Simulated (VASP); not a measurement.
# Ta (Im-3m) in VASP: single point with PBE

Aim: the single point of Ta with PBE.

Program: VASP 6.6.1. These are calculated values, not measurements. Logs are shortened: lines on timing, memory, paths and dates and some standing lists are left out, and cuts for length are marked.

### 1 The cell of the first run

Symmetry: Im-3m, No. 229, cubic system. The conventional cell has a = 3.319 Å, b = 3.319 Å, c = 3.319 Å, α = 90.00°, β = 90.00°, γ = 90.00°. Ta (site symmetry m-3m) has 14 Ta at 2.87 to 3.32 Å within 3.8 Å.

### 2 Single point, PBE

Input file INCAR:

```
SYSTEM = Ta
  ALGO = Normal
  EDIFF = 1E-6
  ENCUT = 500
  GGA = PE
  GGA_COMPAT = .FALSE.
  ISIF = 2
  ISMEAR = 0
  LASPH = .TRUE.
  LCHARG = .FALSE.
  LREAL = .FALSE.
  LWAVE = .FALSE.
  NBANDS = 12
  NELM = 120
  PREC = Accurate
  SIGMA = 0.1
```

Input file KPOINTS:

```
k-points
0
G
  18 18 18
  0 0 0
```

Input file POSCAR:

```
Ta
1.0
   -1.6594574145      1.6594574145      1.6594574145
    1.6594574145     -1.6594574145      1.6594574145
    1.6594574145      1.6594574145     -1.6594574145
Ta
1
Direct
    0.0000000000      0.0000000000      0.0000000000
```

Potentials or basis: VASP PAW PBE potentials, release 64 (Ta_pv).

Started as:

```console
$ cat potpaw_PBE.64/Ta_pv/POTCAR > POTCAR
$ mpirun -np 1 vasp_std > vasp.out
```

OUTCAR:

```text
SYSTEM = Ta
   EDIFF = 1E-6
   ENCUT = 500
   GGA = PE
   ISIF = 2
   ISMEAR = 0
   LASPH = .TRUE.
   LREAL = .FALSE.
   NELM = 120
   PREC = Accurate

 ion  position               nearest neighbor table
   1  0.000  0.000  0.000-

  LATTYP: Found a body centered cubic cell.
 ALAT       =     3.3189148290

  Lattice vectors:

 A1 = (  -1.6594574145,   1.6594574145,   1.6594574145)
 A2 = (   1.6594574145,  -1.6594574145,   1.6594574145)
 A3 = (   1.6594574145,   1.6594574145,  -1.6594574145)

Analysis of symmetry for initial positions (statically):
=====================================================================
 Subroutine PRICEL returns:
 Original cell was already a primitive cell.

 Routine SETGRP: Setting up the symmetry group for a
 body centered cubic supercell.

 Subroutine GETGRP returns: Found 48 space group operations
 (whereof 48 operations were pure point group operations)
 out of a pool of 48 trial point group operations.

The static configuration has the point symmetry O_h .

Analysis of symmetry for dynamics (positions and initial velocities):
=====================================================================
 Subroutine PRICEL returns:
 Original cell was already a primitive cell.

 Routine SETGRP: Setting up the symmetry group for a
 body centered cubic supercell.

 Subroutine GETGRP returns: Found 48 space group operations
 (whereof 48 operations were pure point group operations)
 out of a pool of 48 trial point group operations.

The dynamic configuration has the point symmetry O_h .

 Subroutine INISYM returns: Found 48 space group operations
 (whereof 48 operations are pure point group operations),
 and found     1 'primitive' translations

----------------------------------------------------------------------------------------

                                     Primitive cell

  volume of cell :      18.2792

  direct lattice vectors                    reciprocal lattice vectors
    -1.659457415  1.659457415  1.659457415     0.000000000  0.301303303  0.301303303
     1.659457415 -1.659457415  1.659457415     0.301303303  0.000000000  0.301303303
     1.659457415  1.659457415 -1.659457415     0.301303303  0.301303303  0.000000000

  length of vectors
     2.874264555  2.874264555  2.874264555     0.426107217  0.426107217  0.426107217

  position of ions in fractional coordinates (direct lattice)
     0.000000000  0.000000000  0.000000000

  ion indices of the primitive-cell ions
   primitive index   ion index
                 1           1

----------------------------------------------------------------------------------------

 KPOINTS: k-points

Automatic generation of k-mesh.
 Grid dimensions read from file:
 generate k-points for:   18   18   18

 Generating k-lattice:

  Cartesian coordinates                     Fractional coordinates (reciprocal lattice)
     0.000000000  0.016739072  0.016739072     0.055555556  0.000000000  0.000000000
     0.016739072  0.000000000  0.016739072     0.000000000  0.055555556  0.000000000
     0.016739072  0.016739072  0.000000000     0.000000000  0.000000000  0.055555556

  Length of vectors
     0.023672623  0.023672623  0.023672623

  Shift w.r.t. Gamma in fractional coordinates (k-lattice)
     0.000000000  0.000000000  0.000000000

 Subroutine IBZKPT returns following result:
 ===========================================

 Found    195 irreducible k-points:

 Following reciprocal coordinates:
            Coordinates               Weight
  0.000000  0.000000  0.000000      1.000000
  0.055556  0.000000  0.000000     12.000000
  0.111111  0.000000  0.000000     12.000000
  0.166667  0.000000  0.000000     12.000000
  0.222222  0.000000  0.000000     12.000000
  0.277778  0.000000  0.000000     12.000000
[... 16 lines left out ...]
  0.333333  0.111111  0.000000     48.000000
  0.388889  0.111111  0.000000     48.000000
 [... further k-points ...]
   k-points           NKPTS =    195   k-points in BZ     NKDIM =    195   number of bands    NBANDS=     12
   number of dos      NEDOS =    301   number of ions     NIONS =      1
   total plane-waves  NPLWV =  13824
   dimension x,y,z NGX =    24 NGY =   24 NGZ =   24
   dimension x,y,z NGXF=    48 NGYF=   48 NGZF=   48
   ions per type =               1
   NGX,Y,Z   is equivalent  to a cutoff of  13.88, 13.88, 13.88 a.u.
   NGXF,Y,Z  is equivalent  to a cutoff of  27.76, 27.76, 27.76 a.u.
 SYSTEM =  Ta
   PREC   = accura    normal or accurate (medium, high low for compatibility)
   ISTART =      0    job   : 0-new  1-cont  2-samecut
   ICHARG =      2    charge: 1-file 2-atom 10-const
   ISPIN  =      1    spin polarized calculation?
   LNONCOLLINEAR =      F non collinear calculations
   LSORBIT =      F    spin-orbit coupling
   LASPH  =      T    aspherical Exc in radial PAW
   ENCUT  =  500.0 eV  36.75 Ry    6.06 a.u.   5.24  5.24  5.24*2*pi/ulx,y,z
   NELM   =    120;   NELMIN=  2; NELMDL= -5     # of ELM steps
   EDIFF  = 0.1E-05   stopping-criterion for ELM
   LREAL  =      F    real-space projection
   EDIFFG = 0.1E-04   stopping-criterion for IOM
   NSW    =      0    number of steps for IOM
   IBRION =     -1    ionic relax: 0-MD 1-quasi-New 2-CG
   NFREE  =      0    steps in history (QN), initial steepest desc. (CG)
   ISIF   =      2    stress and relaxation
   ISYM   =      2    0-nonsym 1-usesym 2-fastsym
   POTIM  = 0.5000    time-step for ionic-motion
   TEBEG  =    0.0;   TEEND  =   0.0 temperature during run
   PSTRESS=    0.0 pullay stress
   NELECT =      11.0000    total number of electrons
   NUPDOWN=      -1.0000    fix difference up-down
   EMIN   =  10.00;   EMAX   =-10.00  energy-range for DOS
   EFERMI =   0.00;   METHOD = LEGACY
   ISMEAR =     0;   SIGMA  =   0.10  broadening in eV -4-tet -1-fermi 0-gaus
   EFERMI_NEDOS =   21; number of points for ismear=-14 and -15
   IALGO  =     38    algorithm
   IMIX   =      4    mixing-type and parameters
     AMIX     =   0.40;   BMIX     =  1.00
     AMIX_MAG =   1.60;   BMIX_MAG =  1.00
  volume/ion in A,a.u.               =      18.28       123.35
  Fermi-wavevector in a.u.,A,eV,Ry     =   1.382143  2.611871 25.991468  1.910319
  Thomas-Fermi vector in A             =   2.506862
   LORBIT       =      0    0 simple, 1 ext, 2 COOP (PROOUT), +10 PAW based schemes
   GGA     = PE    functional components
   LHFCALC =     F    Hartree Fock is set to
   AEXX    =    0.0000 exact exchange contribution
   IVDW    =     0    specifies the selected vdW correction
   LEPSILON=     F    determine dielectric tensor
   LRPA    =     F    only Hartree local field effects (RPA)
 non-spin polarized calculation
 Gauss-broadening in eV      SIGMA  =   0.10
  energy-cutoff  :      500.00
  volume of cell :       18.28
 maximum number of plane-waves:       478
 NGX is ok and might be reduce to    24

 number of electron      11.0000001 magnetization

 Free energy of the ion-electron system (eV)
  ---------------------------------------------------
  ext. energy  EPLUGINS =         0.00000000
  ---------------------------------------------------
  free energy    TOTEN  =       -11.81619804 eV

  energy without entropy =      -11.81011102  energy(sigma->0) =      -11.81315453

 E-fermi :   5.3774     XC(G=0): -12.5427

 val. band max:        5.3566251839   @ k =   0.1111   0.1111   0.0000
 cond. band min:       5.3797009762   @ k =   0.3333   0.1667   0.0556
 fundamental gap:      0.0230757922
 Fermi energy:         5.3774062914

 k-point     1 :       0.0000    0.0000    0.0000
  band No.  band energies     occupation
      1     -27.7618      2.00000
      2     -27.7618      2.00000
      3     -27.7618      2.00000
      4      -2.4922      2.00000
      5       6.1024      0.00000
      6       6.1024      0.00000
      7       6.1024      0.00000
      8       9.3233      0.00000
      9       9.3233      0.00000
     10      20.0155      0.00000
     11      20.3084      0.00000
     12      20.3084      0.00000

 k-point     2 :       0.0556    0.0000    0.0000
  band No.  band energies     occupation
      1     -27.7984      2.00000
      2     -27.7731      2.00000
      3     -27.7620      2.00000
      4      -2.3562      2.00000
      5       6.0137      0.00000
      6       6.0775      0.00000
      7       6.2351      0.00000
      8       9.1779      0.00000
      9       9.3235      0.00000
     10      20.0157      0.00000
     11      20.4313      0.00000
     12      20.5472      0.00000

 k-point     3 :       0.1111    0.0000    0.0000
  band No.  band energies     occupation
      1     -27.9028      2.00000
      2     -27.8055      2.00000
      3     -27.7625      2.00000
      4      -1.9620      2.00000
      5       5.7694      0.00000
      6       5.9721      0.00000
      7       6.6291      0.00000
      8       8.8722      0.00000
      9       9.3315      0.00000
     10      20.0151      0.00000
     11      20.7387      0.00000
     12      21.2398      0.00000

 k-point     4 :       0.1667    0.0000    0.0000
  band No.  band energies     occupation
      1     -28.0594      2.00000
      2     -27.8548      2.00000
      3     -27.7633      2.00000
      4      -1.3528      2.00000
      5       5.4225      0.52342
      6       5.7353      0.00000
      7       7.2722      0.00000
      8       8.6594      0.00000
      9       9.3655      0.00000
     10      20.0144      0.00000
     11      20.9985      0.00000
     12      22.3268      0.00000

 k-point     5 :       0.2222    0.0000    0.0000
  band No.  band energies     occupation
      1     -28.2465      2.00000
      2     -27.9146      2.00000
      3     -27.7644      2.00000
      4      -0.6097      2.00000
      5       5.0339      2.00000
      6       5.4189      0.55714
      7       8.1423      0.00000
      8       8.6693      0.00000
      9       9.4451      0.00000
     10      20.0128      0.00000
     11      20.7857      0.00000
     12      22.4352      0.00000
[... 228 lines left out ...]
      1     -28.4656      2.00000
      2     -27.9880      2.00000
      3     -27.8108      2.00000
      4       0.4782      2.00000
      5       4.6267      2.00000
      6       4.9217      2.00000
      7       8.4897      0.00000
      8       9.7317      0.00000
      9       9.9184      0.00000
     10      19.9267      0.00000
     11      20.0748      0.00000
     12      21.5149      0.00000

 k-point    22 :       0.2778    0.1111    0.0000
  band No.  band energies     occupation
      1     -28.6152      2.00000
      2     -28.0584      2.00000
      3     -27.8140      2.00000
      4       1.0654      2.00000
      5       4.3307      2.00000
      6       4.9891      2.00000
      7       8.7561      0.00000
      8      10.0351      0.00000
      9      10.9419      0.00000
     10      18.7746      0.00000
     11      19.9952      0.00000
     12      20.2297      0.00000

 k-point    23 :       0.3333    0.1111    0.0000
  band No.  band energies     occupation
      1     -28.7341      2.00000
      2     -28.1163      2.00000
      3     -27.8161      2.00000
      4       1.3599      2.00000
      5       4.1167      2.00000
      6       5.4174      0.57123
      7       9.0043      0.00000
      8      10.1552      0.00000
      9      12.1412      0.00000
     10      17.6304      0.00000
     11      18.9846      0.00000
     12      20.0255      0.00000

 k-point    24 :       0.3889    0.1111    0.0000
  band No.  band energies     occupation
      1     -28.8103      2.00000
      2     -28.1541      2.00000
      3     -27.8174      2.00000
      4       1.4391      2.00000
      5       3.9850      2.00000
      6       5.9838      0.00000
      7       9.0692      0.00000
      8      10.3363      0.00000
      9      13.1226      0.00000
     10      16.6500      0.00000
     11      18.2635      0.00000
     12      20.0227      0.00000

 [... further k-points ...]

------------------------ aborting loop because EDIFF is reached ----------------------------------------

  FORCE on cell =-STRESS in cart. coord.  units (eV):
  Direction    XX          YY          ZZ          XY          YZ          ZX
  --------------------------------------------------------------------------------------
  -------------------------------------------------------------------------------------
  Total        0.0079335      0.0079335      0.0079335     -0.0000000     -0.0000000      0.0000000
  in kB        0.6953759      0.6953759      0.6953759     -0.0000000     -0.0000000      0.0000000
  external PRESSURE =       0.6953759 kB  Pullay stress =       0.0000000 kB

 VOLUME and BASIS-vectors are now :
 -----------------------------------------------------------------------------
  energy-cutoff  :      500.00
  volume of cell :       18.28
      direct lattice vectors                 reciprocal lattice vectors
    -1.659457415  1.659457415  1.659457415     0.000000000  0.301303303  0.301303303
     1.659457415 -1.659457415  1.659457415     0.301303303  0.000000000  0.301303303
     1.659457415  1.659457415 -1.659457415     0.301303303  0.301303303  0.000000000

 POSITION                                       TOTAL-FORCE (eV/Angst)
 -----------------------------------------------------------------------------------
      0.00000      0.00000      0.00000        -0.000000      0.000000     -0.000000
 -----------------------------------------------------------------------------------
    total drift:                               -0.000000      0.000000      0.000000

  FREE ENERGIE OF THE ION-ELECTRON SYSTEM (eV)
  ---------------------------------------------------
  free  energy   TOTEN  =       -11.8161980442 eV

  energy  without entropy=      -11.8101110194  energy(sigma->0) =      -11.81315453
```

It took 29 s on 1 thread of Intel Xeon 8481C, shared host; peak memory 0.17 GiB.

Results:

```yaml
Free_energy: -11.8162 eV
Pressure: 0.1 GPa
Band_gap_on_the_k_mesh: zero (an odd number of electrons rules out a gap without spin polarisation)
```

Levels at points of the mesh, in eV from the Fermi level:
| k point | band 1 | band 2 | band 3 | band 4 | band 5 | band 6 | band 7 | band 8 | band 9 | band 10 |
| --- | --- | --- | --- | --- | --- | --- | --- | --- | --- | --- |
| (0.00, 0.00, 0.00) | -33.14 | -33.14 | -33.14 | -7.87 | 0.72 | 0.72 | 0.72 | 3.95 | 3.95 | 14.64 |
| (0.50, 0.00, 0.00) | -34.26 | -33.50 | -33.15 | -4.32 | -1.51 | 1.51 | 3.82 | 4.83 | 7.64 | 11.48 |
| (0.50, 0.50, 0.50) | -33.92 | -33.92 | -33.92 | -3.73 | -3.73 | 6.71 | 6.71 | 6.71 | 8.51 | 8.51 |

Caveat: spin-orbit coupling is left out, which moves the levels of the heavy elements.

The gap in the log of VASP goes by the Fermi energy; the results here count the filled bands.